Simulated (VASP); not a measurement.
# In31O48 (a cell with a defect) in VASP: single point with PBEsol

Aim: the single point of In31O48 (a cell with a defect) with PBEsol.

Program: VASP 6.6.1. These are calculated values, not measurements. Logs are shortened: lines on timing, memory, paths and dates and some standing lists are left out, and cuts for length are marked.

## (1) The cell of the first run

The cell holds a defect, 79 atoms: a = 10.161 Å, b = 10.161 Å, c = 10.161 Å, α = 90.00°, β = 90.00°, γ = 90.00°.

## (2) Single point, PBEsol

INCAR reads:

```
PREC = Accurate
ENCUT = 520
EDIFF = 1E-6
ISMEAR = -1
SIGMA = 0.05
LREAL = Auto
LASPH = True
NELM = 120
ALGO = Normal
ISIF = 2
LWAVE = False
LCHARG = False
GGA = PS
NBANDS = 390
NELECT = 694.0
GGA_COMPAT = False
```

KPOINTS reads:

```
Automatic mesh
0
Gamma
  1 1 1
```

POSCAR reads:

```
In31O48
1.0
   10.1614380000      0.0000000000      0.0000000000
    0.0000000000     10.1614380000      0.0000000000
    0.0000000000      0.0000000000     10.1614380000
In O
31 48
Direct
    0.2517040000      0.2530290000      0.2483610000
    0.4632570000      0.9998570000      0.2498500000
    0.0337240000      0.9998510000      0.7498550000
    0.2526810000      0.4637090000      0.0029870000
    0.7474500000      0.0353550000      0.0019270000
    0.9977130000      0.2503600000      0.4635180000
    0.9977090000      0.7493530000      0.0361900000
    0.0342430000      0.4998600000      0.2498500000
    0.2493560000      0.0356360000      0.4986330000
    0.5014520000      0.2575440000      0.0393850000
    0.7453860000      0.5342430000      0.0046620000
    0.2493510000      0.9640620000      0.0010740000
    0.5018560000      0.2499660000      0.5332710000
    0.5354930000      0.9998560000      0.7498550000
    0.9640750000      0.9998570000      0.2498530000
    0.7460080000      0.2550130000      0.2480010000
    0.7453810000      0.4654740000      0.4950470000
    0.2526830000      0.5359890000      0.4967150000
    0.9973010000      0.7485610000      0.5343220000
    0.9973050000      0.2511440000      0.9653840000
    0.2517060000      0.7466710000      0.2513460000
    0.5014530000      0.7421700000      0.4603260000
    0.2508090000      0.2502530000      0.7494040000
    0.4641490000      0.4998540000      0.7498530000
    0.7483520000      0.7478510000      0.7483050000
    0.2508050000      0.7494440000      0.7503000000
    0.7459990000      0.7447140000      0.2517030000
    0.7483510000      0.2518640000      0.7514130000
    0.9664020000      0.4998520000      0.7498580000
    0.7474540000      0.9643610000      0.4977830000
    0.5018500000      0.7497360000      0.9664370000
    0.3882640000      0.1558160000      0.3827660000
    0.6236750000      0.3298090000      0.3939670000
    0.1094140000      0.1548900000      0.6168800000
    0.3754370000      0.3840680000      0.1488860000
    0.3754440000      0.6156330000      0.3508240000
    0.6156330000      0.1071500000      0.1556820000
    0.1543590000      0.3822360000      0.3909830000
    0.3441060000      0.3817250000      0.6078230000
    0.1543620000      0.6174680000      0.1087230000
    0.1030300000      0.3449390000      0.1177560000
    0.1174510000      0.1113420000      0.3432560000
    0.3436840000      0.1140360000      0.1094060000
    0.6236760000      0.6699080000      0.1057390000
    0.3882590000      0.8438830000      0.1169440000
    0.8458270000      0.8835510000      0.1103580000
    0.6713620000      0.3649280000      0.0891600000
    0.8818820000      0.1100530000      0.8448020000
    0.6566960000      0.1155080000      0.6130080000
    0.8458310000      0.1161710000      0.3893540000
    0.3823890000      0.1094400000      0.6544600000
    0.8895230000      0.3438700000      0.6164450000
    0.8899890000      0.1532920000      0.1173050000
    0.8845410000      0.3901700000      0.3436230000
    0.8845360000      0.6095570000      0.1560870000
    0.1094110000      0.8448060000      0.8828190000
    0.1196540000      0.6097450000      0.6546300000
    0.1196520000      0.3899470000      0.8450740000
    0.1030300000      0.6547680000      0.3819540000
    0.6156310000      0.8925730000      0.3440260000
    0.1174410000      0.8883540000      0.1564450000
    0.3436810000      0.8856650000      0.3902910000
    0.1541120000      0.8825830000      0.6102920000
    0.3441000000      0.6179770000      0.8918830000
    0.3917710000      0.3438840000      0.8777150000
    0.6077390000      0.1543780000      0.8830860000
    0.1541130000      0.1171130000      0.8894110000
    0.8895200000      0.6558410000      0.8832660000
    0.8818790000      0.8896590000      0.6549080000
    0.6566900000      0.8842100000      0.8867010000
    0.6077390000      0.8453410000      0.6166230000
    0.3917750000      0.6558230000      0.6219890000
    0.8899890000      0.8464240000      0.3824060000
    0.6164190000      0.6095180000      0.8411620000
    0.6164240000      0.3901950000      0.6585490000
    0.3823900000      0.8902600000      0.8452480000
    0.8486220000      0.6145030000      0.6140160000
    0.6713740000      0.6348040000      0.4105570000
    0.8486190000      0.3852070000      0.8857040000
```

Potentials or basis: VASP PAW PBE potentials, release 64 (In_d, O).

Run with:

```sh
> cat potpaw_PBE.64/In_d/POTCAR potpaw_PBE.64/O/POTCAR > POTCAR
> mpirun -np 1 vasp_gam > vasp.out
```

OUTCAR:

```text
PREC = Accurate
   ENCUT = 520
   EDIFF = 1E-6
   ISMEAR = -1
   LREAL = Auto
   LASPH = True
   NELM = 120
   ISIF = 2
   GGA = PS
   NELECT = 694.0

 ion  position               nearest neighbor table
   1  0.252  0.253  0.248-  35 2.09  32 2.18  38 2.19  43 2.21  42 2.21  41 2.22   4 3.29  10 3.31
                             8 3.34   2 3.35   9 3.37   6 3.38  18 3.83  13 3.85  12 3.86  20 3.87
   2  0.463  1.000  0.250-  60 2.12  37 2.12  43 2.20  62 2.20  32 2.22  45 2.22   1 3.35  21 3.35
                            12 3.35   9 3.35  10 3.40  22 3.40   5 3.85  30 3.85  13 3.86  31 3.86
   3  0.034  1.000  0.750-  69 2.14  48 2.14  56 2.21  34 2.21  67 2.22  63 2.22  23 3.37  26 3.37
                            12 3.38   9 3.38  20 3.38  19 3.38  25 3.87  28 3.87   7 3.88   6 3.88
   4  0.253  0.464  0.003-  35 2.10  40 2.14  64 2.14  58 2.23  65 2.26  41 2.26   1 3.29  10 3.30
                            23 3.37   8 3.37  24 3.37  20 3.40  21 3.83  31 3.87  26 3.88  29 3.90
   5  0.747  0.035  0.002-  70 2.14  46 2.14  37 2.18  53 2.22  66 2.22  48 2.23  16 3.35  28 3.36
                            15 3.36  14 3.37  20 3.38  10 3.39  31 3.84   2 3.85   7 3.88   3 3.89
   6  0.998  0.250  0.464-  52 2.13  34 2.16  50 2.19  54 2.20  38 2.21  42 2.23   8 3.36  15 3.36
                            16 3.37   9 3.38   1 3.38  17 3.38  28 3.87  29 3.87  30 3.88  23 3.88
   7  0.998  0.749  0.036-  68 2.13  56 2.16  46 2.19  55 2.20  40 2.21  61 2.23   8 3.36  15 3.36
                            27 3.37  12 3.38  21 3.38  11 3.38  25 3.87  29 3.87   5 3.88  26 3.88
   8  0.034  0.500  0.250-  54 2.11  55 2.11  59 2.18  41 2.18  40 2.23  38 2.23  21 3.34   1 3.34
                             7 3.36   6 3.36   4 3.37  18 3.37  16 3.84  27 3.84  19 3.86  20 3.86
   9  0.249  0.036  0.499-  62 2.11  63 2.15  32 2.21  42 2.21  51 2.21  34 2.22   2 3.35  23 3.35
[... 89 lines left out ...]
  76  0.382  0.890  0.845-  14 2.14  26 2.18  12 2.21  31 2.24
  77  0.849  0.615  0.614-  29 2.17  25 2.18  19 2.19  17 2.20
  78  0.671  0.635  0.411-  17 2.06  22 2.10  27 2.10
  79  0.849  0.385  0.886-  29 2.17  28 2.18  20 2.19  11 2.20

  LATTYP: Found a simple cubic cell.
 ALAT       =    10.1614380000

  Lattice vectors:

 A1 = (  10.1614380000,   0.0000000000,   0.0000000000)
 A2 = (   0.0000000000,  10.1614380000,   0.0000000000)
 A3 = (   0.0000000000,   0.0000000000,  10.1614380000)

Analysis of symmetry for initial positions (statically):
=====================================================================
 Subroutine PRICEL returns:
 Original cell was already a primitive cell.

 Routine SETGRP: Setting up the symmetry group for a
 simple cubic supercell.

 Subroutine GETGRP returns: Found  1 space group operations
 (whereof  1 operations were pure point group operations)
 out of a pool of 48 trial point group operations.

The static configuration has the point symmetry C_1 .

Analysis of symmetry for dynamics (positions and initial velocities):
=====================================================================
 Subroutine PRICEL returns:
 Original cell was already a primitive cell.

 Routine SETGRP: Setting up the symmetry group for a
 simple cubic supercell.

 Subroutine GETGRP returns: Found  1 space group operations
 (whereof  1 operations were pure point group operations)
 out of a pool of 48 trial point group operations.

The dynamic configuration has the point symmetry C_1 .

 Subroutine INISYM returns: Found  1 space group operations
 (whereof  1 operations are pure point group operations),
 and found     1 'primitive' translations

----------------------------------------------------------------------------------------

                                     Primitive cell

  volume of cell :    1049.2175

  direct lattice vectors                    reciprocal lattice vectors
    10.161438000  0.000000000  0.000000000     0.098411268  0.000000000  0.000000000
[... 190 lines left out ...]
 Subroutine IBZKPT returns following result:
 ===========================================

 Found      1 irreducible k-points:

 Following reciprocal coordinates:
            Coordinates               Weight
  0.000000  0.000000  0.000000      1.000000
   k-points           NKPTS =      1   k-points in BZ     NKDIM =      1   number of bands    NBANDS=    390
   number of dos      NEDOS =    301   number of ions     NIONS =     79
   total plane-waves  NPLWV = 512000
   dimension x,y,z NGX =    80 NGY =   80 NGZ =   80
   dimension x,y,z NGXF=   160 NGYF=  160 NGZF=  160
   ions per type =              31  48
   NGX,Y,Z   is equivalent  to a cutoff of  13.09, 13.09, 13.09 a.u.
   NGXF,Y,Z  is equivalent  to a cutoff of  26.18, 26.18, 26.18 a.u.
 SYSTEM =  unknown system
   PREC   = accura    normal or accurate (medium, high low for compatibility)
   ISTART =      0    job   : 0-new  1-cont  2-samecut
   ICHARG =      2    charge: 1-file 2-atom 10-const
   ISPIN  =      1    spin polarized calculation?
   LNONCOLLINEAR =      F non collinear calculations
   LSORBIT =      F    spin-orbit coupling
   LASPH  =      T    aspherical Exc in radial PAW
   ENCUT  =  520.0 eV  38.22 Ry    6.18 a.u.  18.89 18.89 18.89*2*pi/ulx,y,z
   NELM   =    120;   NELMIN=  2; NELMDL= -5     # of ELM steps
   EDIFF  = 0.1E-05   stopping-criterion for ELM
   LREAL  =      T    real-space projection
   EDIFFG = 0.1E-04   stopping-criterion for IOM
   NSW    =      0    number of steps for IOM
   IBRION =     -1    ionic relax: 0-MD 1-quasi-New 2-CG
   NFREE  =      0    steps in history (QN), initial steepest desc. (CG)
   ISIF   =      2    stress and relaxation
   ISYM   =      2    0-nonsym 1-usesym 2-fastsym
   POTIM  = 0.5000    time-step for ionic-motion
   TEBEG  =    0.0;   TEEND  =   0.0 temperature during run
   PSTRESS=    0.0 pullay stress
   NELECT =     694.0000    total number of electrons
   NUPDOWN=      -1.0000    fix difference up-down
   EMIN   =  10.00;   EMAX   =-10.00  energy-range for DOS
   EFERMI =   0.00;   METHOD = LEGACY
   ISMEAR =    -1;   SIGMA  =   0.05  broadening in eV -4-tet -1-fermi 0-gaus
   EFERMI_NEDOS =   21; number of points for ismear=-14 and -15
   IALGO  =     38    algorithm
   IMIX   =      4    mixing-type and parameters
     AMIX     =   0.40;   BMIX     =  1.00
     AMIX_MAG =   1.60;   BMIX_MAG =  1.00
  volume/ion in A,a.u.               =      13.28        89.63
  Fermi-wavevector in a.u.,A,eV,Ry     =   1.426394  2.695494 27.682409  2.034600
  Thomas-Fermi vector in A             =   2.546676
   LORBIT       =      0    0 simple, 1 ext, 2 COOP (PROOUT), +10 PAW based schemes
   GGA     = PS    functional components
   LHFCALC =     F    Hartree Fock is set to
   AEXX    =    0.0000 exact exchange contribution
   IVDW    =     0    specifies the selected vdW correction
   LEPSILON=     F    determine dielectric tensor
   LRPA    =     F    only Hartree local field effects (RPA)
 non-spin polarized calculation
  energy-cutoff  :      520.00
  volume of cell :     1049.22
 maximum number of plane-waves:     14129
 NGX is ok and might be reduce to    80
   NGX = 37   NGY = 37   NGZ = 37

 number of electron     693.9999987 magnetization

 Free energy of the ion-electron system (eV)
  ---------------------------------------------------
  ext. energy  EPLUGINS =         0.00000000
  ---------------------------------------------------
  free energy    TOTEN  =      -448.15968796 eV

  energy without entropy =     -448.15776358  energy(sigma->0) =     -448.15872577

 E-fermi :   5.7707     XC(G=0): -11.1305

 val. band max:        5.4133992056   @ k =   0.0000   0.0000   0.0000
 cond. band min:       6.1077805718   @ k =   0.0000   0.0000   0.0000
 fundamental gap:      0.6943813662
 Fermi energy:         5.7707489314

 k-point     1 :       0.0000    0.0000    0.0000
  band No.  band energies     occupation
      1     -12.7877      2.00000
      2     -12.3555      2.00000
      3     -12.3546      2.00000
      4     -12.3310      2.00000
      5     -12.2764      2.00000
      6     -12.2520      2.00000
[... 351 lines left out ...]
    358      10.3803      0.00000
    359      10.4288      0.00000
 [bands above 359 left out]

------------------------ aborting loop because EDIFF is reached ----------------------------------------

  FORCE on cell =-STRESS in cart. coord.  units (eV):
  Direction    XX          YY          ZZ          XY          YZ          ZX
  --------------------------------------------------------------------------------------
  -------------------------------------------------------------------------------------
  Total       40.1031154     39.2440000     40.0054673     -0.0112732     -0.8508499     -0.0001512
  in kB       61.2383075     59.9264202     61.0891968     -0.0172144     -1.2992658     -0.0002309
  external PRESSURE =      60.7513082 kB  Pullay stress =       0.0000000 kB

 VOLUME and BASIS-vectors are now :
 -----------------------------------------------------------------------------
  energy-cutoff  :      520.00
  volume of cell :     1049.22
      direct lattice vectors                 reciprocal lattice vectors
    10.161438000  0.000000000  0.000000000     0.098411268  0.000000000  0.000000000
     0.000000000 10.161438000  0.000000000     0.000000000  0.098411268  0.000000000
     0.000000000  0.000000000 10.161438000     0.000000000  0.000000000  0.098411268

 POSITION                                       TOTAL-FORCE (eV/Angst)
 -----------------------------------------------------------------------------------
      2.55767      2.57114      2.52370        -0.006209     -0.000997      0.016076
      4.70736     10.15998      2.53884        -0.005271     -0.004581     -0.004281
      0.34268     10.15992      7.61961        -0.005317      0.001319      0.000376
      2.56760      4.71195      0.03035        -0.006523     -0.003196     -0.015152
      7.59517      0.35926      0.01958        -0.004920     -0.001623     -0.008521
     10.13820      2.54402      4.71001         0.010086     -0.000578     -0.001801
[... 71 lines left out ...]
      6.82213      6.45052      4.17185         0.012459     -0.000648      0.013695
      8.62319      3.91426      9.00003        -0.010009      0.002802      0.019355
 -----------------------------------------------------------------------------------
    total drift:                                0.023509      0.008271      0.023217

  FREE ENERGIE OF THE ION-ELECTRON SYSTEM (eV)
  ---------------------------------------------------
  free  energy   TOTEN  =      -448.1596879631 eV

  energy  without entropy=     -448.1577635837  energy(sigma->0) =     -448.15872577
```

Wall time 14 min (1 thread of Intel Xeon Platinum 8375C at 2.90GHz (Ice Lake), shared host); peak memory 1 GiB.

What came out:

- Free energy: -448.1597 eV
- Largest force: 0.054 eV/Å

Forces in eV/Å, atoms in the order of the input:
```
In  -0.006 -0.001  0.016
In  -0.005 -0.005 -0.004
In  -0.005  0.001  0.000
In  -0.007 -0.003 -0.015
In  -0.005 -0.002 -0.009
In   0.010 -0.001 -0.002
In   0.008  0.006  0.006
In   0.003 -0.001  0.000
In  -0.001  0.010 -0.002
In  -0.012 -0.007 -0.002
In   0.017  0.018 -0.013
In  -0.002 -0.012 -0.003
In  -0.013  0.004  0.010
In   0.004  0.003  0.003
In  -0.008  0.002  0.002
In   0.009 -0.010 -0.001
In   0.021 -0.011  0.018
In  -0.012 -0.001  0.011
In   0.008  0.004  0.006
In   0.005 -0.009 -0.005
In  -0.009 -0.001 -0.020
In  -0.009 -0.001  0.005
In  -0.004  0.004 -0.002
In  -0.017  0.003  0.003
In   0.000  0.004 -0.001
In  -0.002  0.000  0.003
In   0.013  0.010  0.001
In  -0.003 -0.004  0.000
In  -0.002  0.002  0.001
In  -0.006 -0.002  0.005
In  -0.012  0.003 -0.008
O   -0.001 -0.001  0.002
O   -0.008  0.000 -0.020
O   -0.006  0.004  0.008
O    0.025  0.035  0.031
O    0.025 -0.035 -0.032
O    0.006 -0.004 -0.001
O    0.002 -0.007  0.013
O   -0.008 -0.006 -0.005
O    0.002  0.007 -0.013
O   -0.002 -0.006  0.003
O    0.005 -0.002 -0.009
O    0.003  0.013 -0.006
O   -0.009 -0.001  0.020
O    0.000  0.001 -0.002
O   -0.010 -0.008  0.000
O    0.013  0.000 -0.014
O   -0.004 -0.008 -0.003
O    0.006  0.002 -0.006
O   -0.010  0.007 -0.001
O    0.000 -0.005  0.005
O    0.006  0.003  0.004
O    0.002  0.004  0.011
O   -0.002  0.001 -0.003
O   -0.001 -0.001  0.000
O   -0.008 -0.003 -0.007
O    0.006 -0.012  0.002
O    0.006  0.013 -0.002
O   -0.004  0.006 -0.004
O    0.006  0.003  0.000
O    0.006  0.002  0.008
O    0.003 -0.012  0.008
O    0.002 -0.002 -0.005
O   -0.009  0.005  0.005
O    0.004 -0.009  0.001
O   -0.015  0.007  0.000
O    0.001  0.002  0.005
O    0.006 -0.005 -0.005
O   -0.003  0.007  0.003
O    0.007 -0.001  0.007
O   -0.016 -0.008  0.000
O    0.005  0.010 -0.001
O    0.003 -0.005 -0.011
O    0.009 -0.006 -0.006
O    0.009  0.004  0.006
O    0.000  0.006 -0.004
O   -0.009 -0.004 -0.020
O    0.012 -0.001  0.014
O   -0.010  0.003  0.019
```

Levels at points of the mesh, in eV from the Fermi level:
```csv
k point,band 344,band 345,band 346,band 347,band 348,band 349,band 350,band 351
"(0.00, 0.00, 0.00)",-0.62,-0.49,-0.40,-0.36,0.34,3.22,3.24,3.26
```

Caveat: the k points lie up to 0.62 Å⁻¹ apart; the cell carries a net charge on a neutralising background, which shifts energy and pressure; the cell is charged against a uniform background, so pressure and absolute levels hang on convention; the PAW data sets were made with another functional, which shifts forces and pressure a little; spin-orbit coupling is left out, which moves the levels of the heavy elements.
